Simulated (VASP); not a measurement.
The system is AlB5Sb6.

```xyz
12
Lattice="3.8107 0.0000 0.0000 0.0000 3.8107 0.0000 0.0000 0.0000 16.1676" Properties=species:S:1:pos:R:3 pbc="T T T"
Al    0.0000    0.0000    8.0838
B     0.0000    0.0000   13.4730
B     1.9054    1.9054    0.0000
B     0.0000    0.0000    2.6946
B     1.9054    1.9054    5.3892
B     1.9054    1.9054   10.7784
Sb    1.9054    0.0000   12.1257
Sb    0.0000    1.9054   14.8203
Sb    1.9054    0.0000    1.3473
Sb    0.0000    1.9054    4.0419
Sb    1.9054    0.0000    6.7365
Sb    0.0000    1.9054    9.4311
```

| Property | Result |
| --- | --- |
| Program | VASP 6.6.1 |
| Task | relaxation of cell and atoms |
| Functional | PBE |
| Potentials or basis | VASP PAW PBE potentials, release 64 (Al, B, Sb) |
| Cutoff | 500 eV |
| k mesh | 4 × 4 × 1 |
| Occupations | gaussian, width 0.1 eV |
| Spin | no spin polarisation |

At the start: pressure 5.2 GPa; volume 19.57 Å³/atom.

Where does the relaxation end?

Over 15 steps the energy falls by 155.2 meV/atom and the volume is 20.17 Å³/atom (+3.1 %); space group P-4m2 (No. 115, to 0.1 Å) before and after.

The path:
```tsv
step	energy change (eV)	largest force (eV/Å)	pressure (GPa)	volume (Å³)
1	0.0000	4.6533	5.21	234.78
2	-1.0992	1.2646	-3.80	257.08
3	-1.1318	1.1359	-2.74	253.53
4	-1.4297	1.0771	-0.22	244.40
5	-1.4811	1.0196	1.63	238.91
6	-1.6759	0.5409	0.74	240.72
7	-1.7263	0.6370	0.14	242.15
8	-1.7948	0.4311	-0.36	243.36
9	-1.8302	0.3374	-1.01	245.13
10	-1.8544	0.1429	0.65	240.29
11	-1.8566	0.1618	0.26	241.35
12	-1.8608	0.0818	-0.06	242.23
13	-1.8608	0.0747	-0.04	242.19
14	-1.8622	0.0420	-0.03	242.13
15	-1.8627	0.0299	-0.02	242.08
```

Final structure:
```
Al B Sb
1.0
     3.84050    0.00000    0.00000
     0.00000    3.84050    0.00000
     0.00000    0.00000   16.41281
Al B Sb
1 5 6
Direct
  0.00000 0.00000 0.50000
  0.00000 0.00000 0.84256
  0.50000 0.50000 0.00000
  0.00000 0.00000 0.15744
  0.50000 0.50000 0.31422
  0.50000 0.50000 0.68578
  0.50000 0.00000 0.76413
  0.00000 0.50000 0.92136
  0.50000 0.00000 0.07864
  0.00000 0.50000 0.23587
  0.50000 0.00000 0.39294
  0.00000 0.50000 0.60706
```

Time and hardware: the PBE cell relaxation behind this (12 atoms in its input) took 11 min of wall time on one MPI rank of Intel Xeon (Emerald Rapids). The command was `mpirun -np 1 vasp_std > vasp.out`. The host was shared with other jobs, which can slow a run.
